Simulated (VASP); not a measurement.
# Ti3Te3Mo2 (P4mm) in VASP: single point with r2SCAN

Aim: the single point of Ti3Te3Mo2 with r2SCAN.

All numbers are computed with VASP 6.6.1; they aren't measurements. Logs are shortened: lines on timing, memory, paths and dates and some standing lists are left out, and cuts for length are marked.

## (1) The cell of the first run

Symmetry: P4mm, No. 99, tetragonal system. The conventional cell has a = 3.465 Å, b = 3.465 Å, c = 12.539 Å, α = 90.00°, β = 90.00°, γ = 90.00°. Ti (site symmetry 4mm) has 8 Te at 2.94 to 2.98 Å and 1 Mo at 3.31 Å and 5 Ti at 3.40 to 3.47 Å within 3.9 Å. Within 3.5 Å of Ti (site symmetry 4mm) lie 5 Mo at 2.63 to 2.78 Å and 4 Te at 2.91 Å and 5 Ti at 3.20 to 3.47 Å. Ti (site symmetry 4mm) has 8 Te at 2.95 to 2.98 Å and 6 Ti at 3.20 to 3.47 Å within 3.9 Å. Te (site symmetry 4mm) has 4 Ti at 2.94 Å and 5 Mo at 2.97 to 2.99 Å and 5 Te at 3.33 to 3.47 Å within 3.9 Å. Within 3.8 Å of Te (site symmetry 4mm) lie 1 Mo at 2.88 Å and 8 Ti at 2.91 to 2.95 Å and 5 Te at 3.34 to 3.47 Å. Within 3.9 Å of Te (site symmetry 4mm) lie 8 Ti at 2.98 Å and 6 Te at 3.33 to 3.47 Å. Mo (site symmetry 4mm) has 2 Ti at 2.63 to 3.31 Å and 8 Mo at 2.78 to 3.47 Å and 4 Te at 2.97 Å within 3.5 Å. Mo (site symmetry 4mm) has 8 Mo at 2.78 to 3.47 Å and 4 Ti at 2.78 Å and 2 Te at 2.88 to 2.99 Å within 3.7 Å.

## (2) Single point, r2SCAN

The input, POSCAR:

```
Ti3Te3Mo2
1.0
    3.4651267975      0.0000000000      0.0000000000
    0.0000000000      3.4651267975      0.0000000000
    0.0000000000      0.0000000000     12.5387979059
Ti Te Mo
3 3 2
Direct
    0.0000000000      0.0000000000      0.5104421151
    0.0000000000      0.0000000000      0.9838515743
    0.0000000000      0.0000000000      0.2394202806
    0.5000000000      0.5000000000      0.6401976742
    0.5000000000      0.5000000000      0.1084232866
    0.5000000000      0.5000000000      0.3748312291
    0.0000000000      0.0000000000      0.7740870943
    0.5000000000      0.5000000000      0.8787467456
```

The input, INCAR.step1:

```
SYSTEM = Ti3Te3Mo2
ALGO     = Normal         ! electronic algorithm
EDIFF    = 1E-4           ! SCF threshold, eV
ENCUT    = 520            ! plane-wave cutoff, eV
GGA      = PE             ! functional
ISMEAR   = 0              ! smearing method
LASPH    = .True.         ! aspherical terms in the spheres
LCHARG   = .False.        ! write CHGCAR
LREAL    = .False.        ! projectors in reciprocal space
LWAVE    = .True.         ! write WAVECAR
NBANDS   = 51             ! bands
NELM     = 100            ! most SCF steps
PREC     = Accurate       ! precision mode
SIGMA    = 0.1            ! smearing width, eV
```

The input, INCAR.step2:

```
SYSTEM = Ti3Te3Mo2
ALGO     = Normal         ! electronic algorithm
EDIFF    = 1E-7           ! SCF threshold, eV
ENCUT    = 520            ! plane-wave cutoff, eV
ISIF     = 2              ! what is computed and relaxed
ISMEAR   = 0              ! smearing method
ISTART   = 1            
LASPH    = .True.         ! aspherical terms in the spheres
LCHARG   = .False.        ! write CHGCAR
LMIXTAU  = .True.       
LREAL    = .False.        ! projectors in reciprocal space
LWAVE    = .False.        ! write WAVECAR
METAGGA  = R2SCAN         ! meta-GGA
NBANDS   = 51             ! bands
NELM     = 100            ! most SCF steps
PREC     = Accurate       ! precision mode
SIGMA    = 0.1            ! smearing width, eV
```

The input, KPOINTS:

```
k-points
0
Gamma
  10 10 4
  0 0 0
```

Potentials or basis: VASP PAW PBE potentials, release 64 (Ti_sv, Te, Mo_sv).

Started as:

```sh
> cat potpaw_PBE.64/Ti_sv/POTCAR potpaw_PBE.64/Te/POTCAR potpaw_PBE.64/Mo_sv/POTCAR > POTCAR
> cp INCAR.step1 INCAR
> mpirun -np 1 vasp_std > vasp.out
> cp INCAR.step2 INCAR
> mpirun -np 1 vasp_std > vasp.out
```

OUTCAR:

```text
SYSTEM = Ti3Te3Mo2
   EDIFF = 1E-7
   ENCUT = 520
   ISIF = 2
   ISMEAR = 0
   ISTART = 1
   LASPH = .True.
   LREAL = .False.
   METAGGA = R2SCAN
   NELM = 100
   PREC = Accurate

 ion  position               nearest neighbor table
   1  0.000  0.000  0.510-   4 2.94   4 2.94   4 2.94   4 2.94   6 2.98   6 2.98   6 2.98   6 2.98

   2  0.000  0.000  0.984-   7 2.63   8 2.78   8 2.78   8 2.78   8 2.78   5 2.91   5 2.91   5 2.91
                             5 2.91
   3  0.000  0.000  0.239-   5 2.95   5 2.95   5 2.95   5 2.95   6 2.98   6 2.98   6 2.98   6 2.98

   4  0.500  0.500  0.640-   1 2.94   1 2.94   1 2.94   1 2.94   7 2.97   7 2.97   7 2.97   7 2.97
                             8 2.99   6 3.33
   5  0.500  0.500  0.108-   8 2.88   2 2.91   2 2.91   2 2.91   2 2.91   3 2.95   3 2.95   3 2.95
                             3 2.95   6 3.34
   6  0.500  0.500  0.375-   3 2.98   3 2.98   3 2.98   3 2.98   1 2.98   1 2.98   1 2.98   1 2.98
                             4 3.33   5 3.34
   7  0.000  0.000  0.774-   2 2.63   8 2.78   8 2.78   8 2.78   8 2.78   4 2.97   4 2.97   4 2.97
                             4 2.97
   8  0.500  0.500  0.879-   7 2.78   7 2.78   7 2.78   7 2.78   2 2.78   2 2.78   2 2.78   2 2.78
                             5 2.88   4 2.99

  LATTYP: Found a simple tetragonal cell.
 ALAT       =     3.4651267975
 C/A-ratio  =     3.6185682772

  Lattice vectors:

 A1 = (   3.4651267975,   0.0000000000,   0.0000000000)
 A2 = (   0.0000000000,   3.4651267975,   0.0000000000)
 A3 = (   0.0000000000,   0.0000000000,  12.5387979059)

Analysis of symmetry for initial positions (statically):
=====================================================================
 Subroutine PRICEL returns:
 Original cell was already a primitive cell.

 Routine SETGRP: Setting up the symmetry group for a
 simple tetragonal supercell.

 Subroutine GETGRP returns: Found  8 space group operations
 (whereof  8 operations were pure point group operations)
 out of a pool of 16 trial point group operations.

The static configuration has the point symmetry C_4v.

Analysis of symmetry for dynamics (positions and initial velocities):
=====================================================================
 Subroutine PRICEL returns:
 Original cell was already a primitive cell.

 Routine SETGRP: Setting up the symmetry group for a
 simple tetragonal supercell.

 Subroutine GETGRP returns: Found  8 space group operations
 (whereof  8 operations were pure point group operations)
 out of a pool of 16 trial point group operations.

The dynamic configuration has the point symmetry C_4v.

 Subroutine INISYM returns: Found  8 space group operations
 (whereof  8 operations are pure point group operations),
 and found     1 'primitive' translations

----------------------------------------------------------------------------------------

                                     Primitive cell

  volume of cell :     150.5546

  direct lattice vectors                    reciprocal lattice vectors
     3.465126797  0.000000000  0.000000000     0.288589728  0.000000000  0.000000000
     0.000000000  3.465126797  0.000000000     0.000000000  0.288589728  0.000000000
     0.000000000  0.000000000 12.538797906     0.000000000  0.000000000  0.079752462

  length of vectors
     3.465126797  3.465126797 12.538797906     0.288589728  0.288589728  0.079752462

  position of ions in fractional coordinates (direct lattice)
     0.000000000  0.000000000  0.510442115
     0.000000000  0.000000000  0.983851574
     0.000000000  0.000000000  0.239420281
     0.500000000  0.500000000  0.640197674
     0.500000000  0.500000000  0.108423287
     0.500000000  0.500000000  0.374831229
     0.000000000  0.000000000  0.774087094
     0.500000000  0.500000000  0.878746746

  ion indices of the primitive-cell ions
   primitive index   ion index
                 1           1
                 2           2
                 3           3
                 4           4
                 5           5
                 6           6
                 7           7
                 8           8

----------------------------------------------------------------------------------------

 KPOINTS: k-points

Automatic generation of k-mesh.
 Grid dimensions read from file:
 generate k-points for:   10   10    4

 Generating k-lattice:

  Cartesian coordinates                     Fractional coordinates (reciprocal lattice)
     0.028858973  0.000000000  0.000000000     0.100000000  0.000000000  0.000000000
     0.000000000  0.028858973  0.000000000     0.000000000  0.100000000  0.000000000
     0.000000000  0.000000000  0.019938115     0.000000000  0.000000000  0.250000000

  Length of vectors
     0.028858973  0.028858973  0.019938115

  Shift w.r.t. Gamma in fractional coordinates (k-lattice)
     0.000000000  0.000000000  0.000000000

 Subroutine IBZKPT returns following result:
 ===========================================

 Found     63 irreducible k-points:

 Following reciprocal coordinates:
            Coordinates               Weight
  0.000000  0.000000  0.000000      1.000000
  0.100000  0.000000  0.000000      4.000000
  0.200000  0.000000  0.000000      4.000000
  0.300000  0.000000  0.000000      4.000000
  0.400000  0.000000  0.000000      4.000000
  0.500000  0.000000  0.000000      2.000000
[... 16 lines left out ...]
  0.100000  0.000000  0.250000      8.000000
  0.200000  0.000000  0.250000      8.000000
 [... further k-points ...]
   k-points           NKPTS =     63   k-points in BZ     NKDIM =     63   number of bands    NBANDS=     51
   number of dos      NEDOS =    301   number of ions     NIONS =      8
   total plane-waves  NPLWV =  75264
   dimension x,y,z NGX =    28 NGY =   28 NGZ =   96
   dimension x,y,z NGXF=    56 NGYF=   56 NGZF=  192
   ions per type =               3   3   2
   NGX,Y,Z   is equivalent  to a cutoff of  13.43, 13.43, 12.73 a.u.
   NGXF,Y,Z  is equivalent  to a cutoff of  26.87, 26.87, 25.46 a.u.
 SYSTEM =  Ti3Te3Mo2
   PREC   = accura    normal or accurate (medium, high low for compatibility)
   ISTART =      1    job   : 0-new  1-cont  2-samecut
   ICHARG =      0    charge: 1-file 2-atom 10-const
   ISPIN  =      1    spin polarized calculation?
   LNONCOLLINEAR =      F non collinear calculations
   LSORBIT =      F    spin-orbit coupling
   LASPH  =      T    aspherical Exc in radial PAW
   ENCUT  =  520.0 eV  38.22 Ry    6.18 a.u.   6.44  6.44 23.31*2*pi/ulx,y,z
   NELM   =    100;   NELMIN=  2; NELMDL=  0     # of ELM steps
   EDIFF  = 0.1E-06   stopping-criterion for ELM
   LREAL  =      F    real-space projection
   EDIFFG = 0.1E-05   stopping-criterion for IOM
   NSW    =      0    number of steps for IOM
   IBRION =     -1    ionic relax: 0-MD 1-quasi-New 2-CG
   NFREE  =      0    steps in history (QN), initial steepest desc. (CG)
   ISIF   =      2    stress and relaxation
   ISYM   =      2    0-nonsym 1-usesym 2-fastsym
   POTIM  = 0.5000    time-step for ionic-motion
   TEBEG  =    0.0;   TEEND  =   0.0 temperature during run
   PSTRESS=    0.0 pullay stress
   NELECT =      82.0000    total number of electrons
   NUPDOWN=      -1.0000    fix difference up-down
   EMIN   =  10.00;   EMAX   =-10.00  energy-range for DOS
   EFERMI =   0.00;   METHOD = LEGACY
   ISMEAR =     0;   SIGMA  =   0.10  broadening in eV -4-tet -1-fermi 0-gaus
   EFERMI_NEDOS =   21; number of points for ismear=-14 and -15
   IALGO  =     38    algorithm
   IMIX   =      4    mixing-type and parameters
     AMIX     =   0.40;   BMIX     =  1.00
     AMIX_MAG =   1.60;   BMIX_MAG =  1.00
  volume/ion in A,a.u.               =      18.82       127.00
  Fermi-wavevector in a.u.,A,eV,Ry     =   1.336949  2.526467 24.319485  1.787432
  Thomas-Fermi vector in A             =   2.465535
   LORBIT       =      0    0 simple, 1 ext, 2 COOP (PROOUT), +10 PAW based schemes
   METAGGA = R2SCAN    functional components
   LHFCALC =     F    Hartree Fock is set to
   AEXX    =    0.0000 exact exchange contribution
   IVDW    =     0    specifies the selected vdW correction
   LEPSILON=     F    determine dielectric tensor
   LRPA    =     F    only Hartree local field effects (RPA)
 non-spin polarized calculation
 Gauss-broadening in eV      SIGMA  =   0.10
  energy-cutoff  :      520.00
  volume of cell :      150.55
 maximum number of plane-waves:      4095
 NGX is ok and might be reduce to    28

 number of electron      81.9999978 magnetization

 Free energy of the ion-electron system (eV)
  ---------------------------------------------------
  ext. energy  EPLUGINS =         0.00000000
  ---------------------------------------------------
  free energy    TOTEN  =      -168.98885927 eV

  energy without entropy =     -168.96303379  energy(sigma->0) =     -168.97594653

 E-fermi :  11.0912     XC(G=0): -12.5625

 val. band max:       11.0759118716   @ k =   0.5000   0.2000   0.0000
 cond. band min:      11.1091997350   @ k =   0.5000   0.3000   0.2500
 fundamental gap:      0.0332878635
 Fermi energy:        11.0911793649

 k-point     1 :       0.0000    0.0000    0.0000
  band No.  band energies     occupation
      1     -52.0108      2.00000
      2     -51.8057      2.00000
      3     -48.7224      2.00000
      4     -48.6732      2.00000
      5     -48.4112      2.00000
      6     -25.5287      2.00000
[... 43 lines left out ...]
     50      12.5845      0.00000
     51      12.5845      0.00000

 k-point     2 :       0.1000    0.0000    0.0000
  band No.  band energies     occupation
      1     -52.0052      2.00000
      2     -51.8100      2.00000
      3     -48.7219      2.00000
      4     -48.6727      2.00000
      5     -48.4109      2.00000
      6     -25.5557      2.00000
[... 43 lines left out ...]
     50      12.6695      0.00000
     51      12.6738      0.00000

 k-point     3 :       0.2000    0.0000    0.0000
  band No.  band energies     occupation
      1     -51.9892      2.00000
      2     -51.8226      2.00000
      3     -48.7207      2.00000
      4     -48.6715      2.00000
      5     -48.4102      2.00000
      6     -25.6080      2.00000
[... 43 lines left out ...]
     50      12.7241      0.00000
     51      12.9507      0.00000
[... 1027 lines left out ...]
 k-point    23 :       0.1000    0.0000    0.2500
  band No.  band energies     occupation
      1     -52.0052      2.00000
      2     -51.8100      2.00000
      3     -48.7219      2.00000
      4     -48.6727      2.00000
      5     -48.4109      2.00000
      6     -25.5557      2.00000
[... 43 lines left out ...]
     50      12.6854      0.00000
     51      12.7782      0.00000

 k-point    24 :       0.2000    0.0000    0.2500
  band No.  band energies     occupation
      1     -51.9892      2.00000
      2     -51.8226      2.00000
      3     -48.7206      2.00000
      4     -48.6715      2.00000
      5     -48.4102      2.00000
      6     -25.6080      2.00000
[... 43 lines left out ...]
     50      12.6539      0.00000
     51      12.8303      0.00000

 [... further k-points ...]

------------------------ aborting loop because EDIFF is reached ----------------------------------------

  FORCE on cell =-STRESS in cart. coord.  units (eV):
  Direction    XX          YY          ZZ          XY          YZ          ZX
  --------------------------------------------------------------------------------------
  -------------------------------------------------------------------------------------
  Total       -0.4107563     -0.4107563     -0.8010789      0.0000000      0.0000000     -0.0000000
  in kB       -4.3712000     -4.3712000     -8.5249479      0.0000000      0.0000000     -0.0000000
  external PRESSURE =      -5.7557826 kB  Pullay stress =       0.0000000 kB

 VOLUME and BASIS-vectors are now :
 -----------------------------------------------------------------------------
  energy-cutoff  :      520.00
  volume of cell :      150.55
      direct lattice vectors                 reciprocal lattice vectors
     3.465126797  0.000000000  0.000000000     0.288589728  0.000000000  0.000000000
     0.000000000  3.465126797  0.000000000     0.000000000  0.288589728  0.000000000
     0.000000000  0.000000000 12.538797906     0.000000000  0.000000000  0.079752462

 POSITION                                       TOTAL-FORCE (eV/Angst)
 -----------------------------------------------------------------------------------
      0.00000      0.00000      6.40033        -0.000000     -0.000000     -0.003997
      0.00000      0.00000     12.33632         0.000000     -0.000000      0.031297
      0.00000      0.00000      3.00204         0.000000     -0.000000      0.002555
      1.73256      1.73256      8.02731        -0.000000     -0.000000      0.090639
      1.73256      1.73256      1.35950        -0.000000      0.000000     -0.096003
      1.73256      1.73256      4.69993        -0.000000      0.000000     -0.001507
      0.00000      0.00000      9.70612        -0.000000     -0.000000      0.086503
      1.73256      1.73256     11.01843        -0.000000      0.000000     -0.109487
 -----------------------------------------------------------------------------------
    total drift:                               -0.000000     -0.000000     -0.001299

  FREE ENERGIE OF THE ION-ELECTRON SYSTEM (eV)
  ---------------------------------------------------
  free  energy   TOTEN  =      -168.9888592677 eV

  energy  without entropy=     -168.9630337892  energy(sigma->0) =     -168.97594653
```

Run time: 19 min. Hardware: 1 thread of Intel Xeon 6975P-C (Granite Rapids), shared host; peak memory 0.56 GiB.

Results:

| Item | Value |
| --- | --- |
| Free energy | -168.9889 eV |
| Pressure | -0.6 GPa |
| Largest force | 0.109 eV/Å |
| Band gap on the k mesh | zero (bands 41 and 42 overlap by 0.92 eV) |

Forces on the atoms (eV/Å):
```
Ti   0.000  0.000 -0.004
Ti   0.000  0.000  0.031
Ti   0.000  0.000  0.003
Te   0.000  0.000  0.091
Te   0.000  0.000 -0.096
Te   0.000  0.000 -0.002
Mo   0.000  0.000  0.087
Mo   0.000  0.000 -0.109
```

Caveat: the PAW data sets were made with another functional, which shifts forces and pressure a little; spin-orbit coupling is left out, which moves the levels of the heavy elements.

The gap in the log of VASP goes by the Fermi energy; the results here count the filled bands.